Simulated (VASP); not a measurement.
Here is a VASP 6.6.1 calculation.

File INCAR:

```
SYSTEM = Be16CO
ALGO = Normal
DIPOL = 0.5 0.5 0.310
EDIFF = 1E-6
ENCUT = 1000
GGA = PE
GGA_COMPAT = .FALSE.
IDIPOL = 3
ISIF = 2
ISMEAR = 0
LASPH = .TRUE.
LCHARG = .TRUE.
LDIPOL = .TRUE.
LELF = .TRUE.
LREAL = Auto
LVACPOTAV = .TRUE.
LVHAR = .TRUE.
LWAVE = .FALSE.
NBANDS = 36
NELM = 120
NELMDL = -8
PREC = Accurate
SIGMA = 0.1
```

Contents of KPOINTS:

```
k-points
0
G
  6 6 1
  0 0 0
```

Contents of POSCAR:

```
Be16CO
1.0
    4.5254381410      0.0000000000      0.0000000000
   -2.2627190705      3.9191443934      0.0000000000
    0.0000000000      0.0000000000     23.4761687145
Be C O
16 1 1
Direct
    0.3333333333      0.1666666667      0.1703855535
    0.3333333333      0.6666666667      0.1703855535
    0.8333333333      0.1666666667      0.1703855535
    0.8333333333      0.6666666667      0.1703855535
    0.1666666667      0.3333333333      0.2463521558
    0.1666666667      0.8333333333      0.2463521558
    0.6666666667      0.3333333333      0.2463521558
    0.6666666667      0.8333333333      0.2463521558
    0.3333333333      0.1666666667      0.3241941575
    0.3333333333      0.6666666667      0.3241941575
    0.8333333333      0.1666666667      0.3241941575
    0.8333333333      0.6666666667      0.3241941575
    0.1666666667      0.3333333333      0.4036505628
    0.1666666667      0.8333333333      0.4036505628
    0.6666666667      0.3333333333      0.4036505628
    0.6666666667      0.8333333333      0.4036505628
    0.1666666667      0.3333333333      0.4735086397
    0.2049696816      0.2950303184      0.5212367836
```

Potentials or basis: VASP PAW PBE potentials, release 64 (Be, C_h, O_h).

Run with:

```console
$ cat potpaw_PBE.64/Be/POTCAR potpaw_PBE.64/C_h/POTCAR potpaw_PBE.64/O_h/POTCAR > POTCAR
$ mpirun -np 1 vasp_std > vasp.out
```

Q: Predict the band gap on the k mesh.

A: Zero (bands 21 and 22 overlap by 1.17 eV).

Q: Predict the largest force.

A: 1.156 eV/Å.

Forces in eV/Å, atoms in the order of the input:
```
Be  -0.041  0.024 -0.133
Be  -0.010 -0.051 -0.109
Be   0.039  0.034 -0.109
Be   0.011 -0.007 -0.104
Be  -0.002  0.001  0.509
Be  -0.057 -0.033  0.234
Be   0.000  0.066  0.234
Be   0.058 -0.033  0.215
Be   0.178 -0.103 -0.045
Be  -0.008  0.196  0.067
Be  -0.174 -0.091  0.067
Be  -0.002  0.001 -0.123
Be  -0.177  0.102 -0.045
Be  -0.101  0.078 -0.382
Be  -0.118  0.048 -0.382
Be   0.081 -0.047 -0.370
C    0.963 -0.556  0.314
O   -0.641  0.370  0.164
```

Run time: the PBE single point behind this (18 atoms in its input) took 29 min of wall time on one MPI rank of Intel Xeon Platinum 8259CL (Skylake/Cascade Lake). The host was shared, so the time is rough.
